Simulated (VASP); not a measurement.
# Li3TaO4 (I4/mmm) in VASP: notebook, part 2 of 2

VASP 6.6.1. The steps go on from the part before.

## (4) Single point, LDA

This run uses another cell than the first one, of 8.47 Å³/atom.

File INCAR:

```
SYSTEM = Li3TaO4
PREC = Accurate
ENCUT = 750
EDIFF = 1E-6
ISMEAR = 0
SIGMA = 0.02
LREAL = .FALSE.
LASPH = .TRUE.
NELM = 120
ALGO = Normal
ISIF = 2
LWAVE = .FALSE.
LCHARG = .FALSE.
NBANDS = 32
GGA_COMPAT = .FALSE.
```

File KPOINTS:

```
Automatic mesh
0
G
  10 10 10
  0 0 0
```

File POSCAR:

```
Li3TaO4
1.0
   -2.0236241131      2.0236241131      4.1350234997
    2.0236241131     -2.0236241131      4.1350234997
    2.0236241131      2.0236241131     -4.1350234997
Li Ta O
3 1 4
Direct
    0.5000000000      0.5000000000      0.0000000000
    0.2500000000      0.7500000000      0.5000000000
    0.7500000000      0.2500000000      0.5000000000
    0.0000000000      0.0000000000      0.0000000000
    0.0000000000      0.5000000000      0.5000000000
    0.7688910971      0.7688910971      0.0000000000
    0.5000000000      0.0000000000      0.5000000000
    0.2311089029      0.2311089029      0.0000000000
```

Potentials or basis: VASP PAW LDA potentials, release 64 (Li_sv, Ta_pv, O).

Run with:

```console
cat potpaw_LDA.64/Li_sv/POTCAR potpaw_LDA.64/Ta_pv/POTCAR potpaw_LDA.64/O/POTCAR > POTCAR
mpirun -np 1 vasp_std > vasp.out
```

OUTCAR:

```text
SYSTEM = Li3TaO4
   PREC = Accurate
   ENCUT = 750
   EDIFF = 1E-6
   ISMEAR = 0
   LREAL = .FALSE.
   LASPH = .TRUE.
   NELM = 120
   ISIF = 2

 ion  position               nearest neighbor table
   1  0.500  0.500  0.000-   5 2.02   7 2.02   7 2.02   5 2.02   6 2.22   8 2.22   4 2.86   4 2.86
                             4 2.86   4 2.86
   2  0.250  0.750  0.500-   6 2.03   8 2.03   6 2.03   8 2.03   7 2.07   5 2.07   4 2.89   4 2.89
                             4 2.89   4 2.89
   3  0.750  0.250  0.500-   6 2.03   8 2.03   6 2.03   8 2.03   7 2.07   5 2.07   4 2.89   4 2.89
                             4 2.89   4 2.89
   4  0.000  0.000  0.000-   6 1.91   8 1.91   7 2.02   5 2.02   5 2.02   7 2.02   1 2.86   1 2.86
                             1 2.86   1 2.86   3 2.89   2 2.89   3 2.89   3 2.89   2 2.89   2 2.89
   5  0.000  0.500  0.500-   1 2.02   4 2.02   4 2.02   1 2.02   3 2.07   2 2.07
[... 1059 lines left out ...]

 VOLUME and BASIS-vectors are now :
 -----------------------------------------------------------------------------
  energy-cutoff  :      750.00
  volume of cell :       67.73
      direct lattice vectors                 reciprocal lattice vectors
    -2.023624113  2.023624113  4.135023500     0.000000000  0.247081460  0.120918297
     2.023624113 -2.023624113  4.135023500     0.247081460  0.000000000  0.120918297
     2.023624113  2.023624113 -4.135023500     0.247081460  0.247081460  0.000000000

 POSITION                                       TOTAL-FORCE (eV/Angst)
 -----------------------------------------------------------------------------------
      0.00000      0.00000      4.13502         0.000000      0.000000      0.000000
      2.02362      0.00000      2.06751         0.000000      0.000000      0.000000
      0.00000      2.02362      2.06751         0.000000      0.000000      0.000000
      0.00000      0.00000      0.00000         0.000000      0.000000      0.000000
      2.02362      0.00000      0.00000         0.000000      0.000000      0.000000
      0.00000      0.00000      6.35877        -0.000000     -0.000000     -0.187160
      0.00000      2.02362      0.00000         0.000000      0.000000      0.000000
      0.00000      0.00000      1.91128        -0.000000     -0.000000      0.187160
 -----------------------------------------------------------------------------------
    total drift:                               -0.000000      0.000000      0.000000

  FREE ENERGIE OF THE ION-ELECTRON SYSTEM (eV)
  ---------------------------------------------------
  free  energy   TOTEN  =       -62.3329088006 eV

  energy  without entropy=      -62.3329088006  energy(sigma->0) =      -62.33290880
```

Wall time 12 min (1 thread of Oxide Virtual Turin-like, shared host); peak memory 0.45 GiB.

Results:

* Free energy: -62.3329 eV
* Pressure: 0.7 GPa
* Largest force: 0.187 eV/Å
* Band gap on the k mesh: 1.44 eV (least direct gap 1.53 eV)

Forces in eV/Å, atoms in the order of the input:
```
Li   0.000  0.000  0.000
Li   0.000  0.000  0.000
Li   0.000  0.000  0.000
Ta   0.000  0.000  0.000
O    0.000  0.000  0.000
O    0.000  0.000 -0.187
O    0.000  0.000  0.000
O    0.000  0.000  0.187
```

Stress tensor (GPa, compression positive):
```
0.46 0.00 0.00
0.00 0.46 0.00
0.00 0.00 1.30
```

Levels at points of the mesh, in eV from the valence-band top:
| k point | band 18 | band 19 | band 20 | band 21 | band 22 | band 23 | band 24 | band 25 | band 26 | band 27 |
| --- | --- | --- | --- | --- | --- | --- | --- | --- | --- | --- |
| (0.00, 0.00, 0.00) | -2.12 | -2.12 | -0.22 | -0.22 | -0.09 | 1.44 | 4.23 | 4.23 | 5.97 | 7.04 |
| (0.50, 0.00, 0.00) | -2.56 | -1.30 | -1.12 | -0.63 | -0.25 | 3.98 | 4.17 | 5.44 | 6.76 | 9.62 |
| (0.50, 0.50, 0.00) | -1.33 | -1.04 | -0.61 | -0.22 | 0.00 | 5.55 | 5.56 | 5.66 | 8.44 | 8.46 |
| (0.50, 0.50, 0.50) | -1.78 | -1.78 | -1.69 | -1.69 | -0.47 | 1.52 | 3.73 | 3.73 | 5.97 | 6.78 |

Caveat: spin-orbit coupling is left out, which moves the levels of the heavy elements.

## (5) Single point, LDA

This run uses another cell than the first one, of 8.47 Å³/atom.

File INCAR:

```
SYSTEM = Li3TaO4
  ALGO = Normal
  EDIFF = 1E-6
  ENCUT = 750
  GGA_COMPAT = .FALSE.
  ISIF = 2
  ISMEAR = 0
  LASPH = .TRUE.
  LCHARG = .FALSE.
  LREAL = .FALSE.
  LWAVE = .FALSE.
  NBANDS = 32
  NELM = 120
  PREC = Accurate
  SIGMA = 0.05
```

File KPOINTS:

```
k-points
0
G
  10 10 10
  0 0 0
```

POSCAR is that of step 4.

Run with:

```console
cat potpaw_LDA.64/Li_sv/POTCAR potpaw_LDA.64/Ta_pv/POTCAR potpaw_LDA.64/O/POTCAR > POTCAR
mpirun -np 1 vasp_std > vasp.out
```

Wall time 8.7 min (1 thread of Oxide Virtual Turin-like, shared host); peak memory 0.46 GiB.

It converged, with:

```
Free energy            : -62.3329 eV
Pressure               : 0.7 GPa
Largest force          : 0.187 eV/Å
Band gap on the k mesh : 1.44 eV (least direct gap 1.53 eV)
```

Forces on the atoms (eV/Å):
```
Li   0.000  0.000  0.000
Li   0.000  0.000  0.000
Li   0.000  0.000  0.000
Ta   0.000  0.000  0.000
O    0.000  0.000  0.000
O    0.000  0.000 -0.187
O    0.000  0.000  0.000
O    0.000  0.000  0.187
```

Stress tensor (GPa, compression positive):
```
0.46 0.00 0.00
0.00 0.46 0.00
0.00 0.00 1.30
```

Levels at points of the mesh, in eV from the valence-band top:
| k point | band 19 | band 20 | band 21 | band 22 | band 23 | band 24 | band 25 | band 26 |
| --- | --- | --- | --- | --- | --- | --- | --- | --- |
| (0.00, 0.00, 0.00) | -2.12 | -0.22 | -0.22 | -0.09 | 1.44 | 4.23 | 4.23 | 5.97 |
| (0.50, 0.00, 0.00) | -1.30 | -1.12 | -0.63 | -0.25 | 3.98 | 4.17 | 5.44 | 6.76 |
| (0.50, 0.50, 0.00) | -1.04 | -0.61 | -0.22 | 0.00 | 5.55 | 5.56 | 5.66 | 8.44 |
| (0.50, 0.50, 0.50) | -1.78 | -1.69 | -1.69 | -0.47 | 1.52 | 3.73 | 3.73 | 5.97 |

Caveat: spin-orbit coupling is left out, which moves the levels of the heavy elements. A k mesh can miss the band edges.

## (6) Summary

| task | cell | k mesh | smearing | gap on the mesh (eV) | pressure (GPa) | largest force (eV/Å) |
| --- | --- | --- | --- | --- | --- | --- |
| relaxation of cell and atoms | relaxed from a = 5.247 Å, angles 133.6, 133.6, 67.6°, 8 atoms, atomic positions A | 6 × 6 × 6 | gaussian 0.1 eV | 1.41 | -0.1 | 0.01 |
| single point | a = 4.047, b = 4.047, c = 8.270 Å, 16 atoms, atomic positions B | 6 × 6 × 4 | gaussian 0.05 eV | 1.44 | 0.8 | 0.19 |
| single point | a = 5.029 Å, angles 132.5, 132.5, 69.4°, 8 atoms, atomic positions C | 10 × 10 × 10 | gaussian 0.02 eV | 1.44 | 0.7 | 0.19 |
| single point | a = 5.029 Å, angles 132.5, 132.5, 69.4°, 8 atoms, atomic positions C | 10 × 10 × 10 | gaussian 0.05 eV | 1.44 | 0.7 | 0.19 |

Alike in all rows: level LDA; potentials or basis VASP PAW LDA potentials, release 64 (Li_sv, Ta_pv, O); no spin polarisation; cutoff (eV) 750.

Caveats: spin-orbit coupling is left out, which moves the levels of the heavy elements.

Absolute energies hang on the potentials; compare differences alone.
